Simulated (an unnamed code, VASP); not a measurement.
GaAs: VASP beside the unnamed code

Contents of POSCAR:

```
GaAs
1.0
   -0.0424962764      2.8330850953      2.8330850953
    2.8330850953     -0.0424962764      2.8330850953
    2.7905888188      2.7905888188      0.0000000000
Ga As
1 1
Direct
   -0.0019506733     -0.0019506733      0.0019506733
    0.2519506733      0.2519506733      0.2480493267
```

File INCAR.step1:

```
SYSTEM = GaAs
PREC     = Accurate       ! precision mode
ENCUT    = 520            ! plane-wave cutoff, eV
ISMEAR   = 0              ! smearing method
SIGMA    = 0.01           ! smearing width, eV
LREAL    = .False.        ! projectors in reciprocal space
LASPH    = .True.         ! aspherical terms in the spheres
NELM     = 100            ! most SCF steps
NBANDS   = 16             ! bands
GGA      = PE             ! functional
ALGO     = Normal         ! electronic algorithm
EDIFF    = 1E-4           ! SCF threshold, eV
LWAVE    = .True.         ! write WAVECAR
LCHARG   = .False.        ! write CHGCAR
```

The input INCAR.step2:

```
SYSTEM = GaAs
PREC     = Accurate       ! precision mode
ENCUT    = 520            ! plane-wave cutoff, eV
EDIFF    = 1E-7           ! SCF threshold, eV
ISMEAR   = 0              ! smearing method
SIGMA    = 0.01           ! smearing width, eV
LREAL    = .False.        ! projectors in reciprocal space
LASPH    = .True.         ! aspherical terms in the spheres
NELM     = 100            ! most SCF steps
ALGO     = Normal         ! electronic algorithm
ISIF     = 2              ! what is computed and relaxed
LWAVE    = .False.        ! write WAVECAR
LCHARG   = .True.         ! write CHGCAR
METAGGA  = R2SCAN         ! meta-GGA
LMIXTAU  = .True.       
LELF     = .True.         ! ELF
LVHAR    = .True.       
NBANDS   = 16             ! bands
ISTART   = 1
```

Contents of KPOINTS:

```
Automatic mesh
0
Gamma
  8 8 8
  0 0 0
```

Input for the unnamed code:

```yaml
crystal:
  lattice:
    - [-0.0424962764, 2.8330850953, 2.8330850953]
    - [2.8330850953, -0.0424962764, 2.8330850953]
    - [2.7905888188, 2.7905888188, 0.0]
  atoms:
    - { symbol: Ga, position: [-0.0019506733, -0.0019506733, 0.0019506733] }
    - { symbol: As, position: [0.2519506733, 0.2519506733, 0.2480493267] }
kpoints:
  mp_grid: { grid: [8, 8, 8] }
  band_path:
    path:
      - [0.0, 0.0, 0.0]
      - [-0.5, -0.5, 0.0]
      - [-0.375, -0.375, 0.25]
      - [-0.375, 0.0, 0.375]
      - [0.0, 0.0, 0.5]
      - [-0.5, -0.25, 0.25]
    npoints: 1
hamiltonian:
  xc: r2scan
scf:
  occupations: { method: fixed }
  n_extra_bands: 4
output:
  forces: true
  stress: true
  eigenvalues: true
```

Change from the starting cell: shear_xy strain -3.0%.

Alike in both runs: task single point; functional r2SCAN; k mesh 8 × 8 × 8; no spin polarisation.

|  | VASP | unnamed code |
| --- | --- | --- |
| version | VASP 6.6.1 | unnamed code |
| potentials or method | VASP PAW PBE potentials, release 64 (Ga_d, As) | plane waves, PAW |
| plane-wave cutoff (eV) | 520 | 500 |
| occupations | gaussian, width 0.01 eV | fixed |
| valence electrons in the cell | 18 | 28 |

```tsv
	VASP	unnamed code	unnamed code less VASP
gap on the k mesh at the Fermi level (eV)	0.80	0.82	+0.020
pressure (GPa)	0.1	0.0	-0.10
traceless stress, the component that is largest in VASP (GPa)	1.83	1.81	-0.011
```

VASP's potentials were made for PBE, not for r2SCAN. VASP's potentials hold 18 valence electrons a cell and the unnamed code's 28, so a difference there can come from the potentials and not from the codes.
